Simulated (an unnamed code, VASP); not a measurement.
## One calculation of Nb3WC4, two programs

```
CELL_PARAMETERS angstrom
3.15221 -4.45533 0.00000
3.15221 4.45533 0.00000
0.00000 0.00000 3.14762
ATOMIC_POSITIONS crystal
Nb 0.00000 0.50000 0.50000
Nb 0.50000 0.00000 0.50000
Nb 0.00000 0.00000 0.00000
W 0.50000 0.50000 0.00000
C 0.25238 0.74762 0.00000
C 0.74465 0.74465 0.50000
C 0.25535 0.25535 0.50000
C 0.74762 0.25238 0.00000
```

Change from the starting cell: species swapped into the CaCd3O4 type (Cmmm, No. 65).

Alike in both runs: functional PBE; k mesh 6 × 6 × 10; occupations gaussian, width 0.1 eV; no spin polarisation.

The unnamed code relaxed the structure, and its values are those at the end. VASP's run is a single point on that final structure, the one shown.

|  | VASP | unnamed code |
| --- | --- | --- |
| version | VASP 6.6.1 | unnamed code |
| potentials or method | VASP PAW PBE potentials, release 64 (Nb_sv, W_sv, C) | scalar-relativistic, plane waves, PAW |
| plane-wave cutoff (eV) | 520 | 420 |
| valence electrons in the cell | 69 | 69 |

The unnamed code gave:

```
gap on the k mesh at the Fermi level (eV) : none
pressure (GPa)                            : 0.0
rms of the force components (eV/Å)        : 0.000
```

Task: What did VASP give for the same quantities?

Result: gap on the k mesh at the Fermi level (eV): none; pressure (GPa): -0.2; rms of the force components (eV/Å): 0.012.

A gap of «none» marks a metal or a gap that the smearing closes.

Spin-orbit coupling is off throughout.

Cost of the runs:

- unnamed code: 125 s of wall time on 1 thread of an Arm Neoverse V2, started by `dft run input.yaml --threads 1 --pin off --max-ram 2560MiB --backend cpu --events-out ev --progress --plain --runs-dir out`.

Each time is that of a single run on a host shared with other jobs, which can slow it. The unnamed code's time covers its whole relaxation, of 7 steps. The unnamed code was a development build.
